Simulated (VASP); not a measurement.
Here is a VASP 6.6.1 calculation.

INCAR

```
SYSTEM = Al2Cu
  ALGO = Fast
  EDIFF = 1E-6
  ENCUT = 520
  GGA = PS
  ISIF = 2
  ISMEAR = 0
  LASPH = .True.
  LCHARG = .False.
  LREAL = .False.
  LWAVE = .False.
  NBANDS = 16
  NELM = 60
  PREC = Accurate
  SIGMA = 0.15
```

Contents of KPOINTS:

```
k-points
0
Gamma
  12 12 16
  0 0 0
```

File POSCAR:

```
Al2Cu
1.0
    4.0841721988      0.0000000000      0.0357365067
    0.0000000000      4.0841721988      0.0000000000
    0.0249059540      0.0000000000      2.8463947459
Al Cu
2 1
Direct
    0.5000000000      0.0000000000      0.5000000000
    0.0000000000      0.5000000000      0.5000000000
    0.0000000000      0.0000000000      0.0000000000
```

Potentials or basis: VASP PAW PBE potentials, release 64 (Al, Cu).

Command:

```bash
$ cat potpaw_PBE.64/Al/POTCAR potpaw_PBE.64/Cu/POTCAR > POTCAR
$ mpirun -np 1 vasp_std > vasp.out
```

**Question.** Estimate the band gap on the k mesh.

**Answer.** Zero (an odd number of electrons rules out a gap without spin polarisation).

**Question.** Predict the pressure.

**Answer.** 0.1 GPa.

Stress tensor (GPa, compression positive):
```
 0.32  0.00 -1.07
 0.00  0.27  0.00
-1.07  0.00 -0.43
```

Caveat: the cell differs from its parent crystal (strain +0.0175 x Voigt [0, 0, 0, 0, 1, 0]); the PAW data sets were made with another functional, which shifts forces and pressure a little.

The PBEsol single point behind this (3 atoms in its input) needed 6.8 min of wall time on one MPI rank of Intel Xeon Platinum 8488C (Sapphire Rapids). The host was shared, so the time is rough.
